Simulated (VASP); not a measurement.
A run of VASP 6.6.1 is set up as follows.

File INCAR:

```
SYSTEM = SnAu
PREC     = Accurate       ! precision mode
ENCUT    = 500            ! plane-wave cutoff, eV
EDIFF    = 1E-6           ! SCF threshold, eV
ISMEAR   = -1             ! smearing method
SIGMA    = 0.15           ! smearing width, eV
LREAL    = .False.        ! projectors in reciprocal space
LASPH    = .True.         ! aspherical terms in the spheres
NELM     = 120            ! most SCF steps
ALGO     = Normal         ! electronic algorithm
ISIF     = 2              ! what is computed and relaxed
LWAVE    = .False.        ! write WAVECAR
LCHARG   = .False.        ! write CHGCAR
GGA      = CA             ! functional
NBANDS   = 33             ! bands
GGA_COMPAT= .False.
```

Contents of KPOINTS:

```
regular mesh
0
Gamma
  15 15 12
  0 0 0
```

POSCAR

```
SnAu
1.0
    4.2916217863      0.0000000000      0.0000000000
   -2.1458108932      3.7166534904      0.0000000000
    0.0000000000      0.0000000000      5.5088932318
Sn Au
2 2
Direct
    0.6666666667      0.3333333333      0.7500000000
    0.3333333333      0.6666666667      0.2500000000
    0.0000000000      0.0000000000      0.5000000000
    0.0000000000      0.0000000000      0.0000000000
```

Potentials or basis: VASP PAW LDA potentials, release 64 (Sn_d, Au).

Command:

```bash
$ cat potpaw_LDA.64/Sn_d/POTCAR potpaw_LDA.64/Au/POTCAR > POTCAR
$ mpirun -np 1 vasp_std > vasp.out
```

**Question.** What does it give for the pressure?

**Answer.** 0.2 GPa.

**Question.** Predict the band gap on the k mesh.

**Answer.** Zero (bands 25 and 26 overlap by 4.93 eV).

Caveat: spin-orbit coupling is left out, which moves the levels of the heavy elements.

The LDA single point behind this (4 atoms in its input) needed 4.6 min of wall time on one MPI rank of virtual AMD Turin. The host was shared with other jobs, which can slow a run.
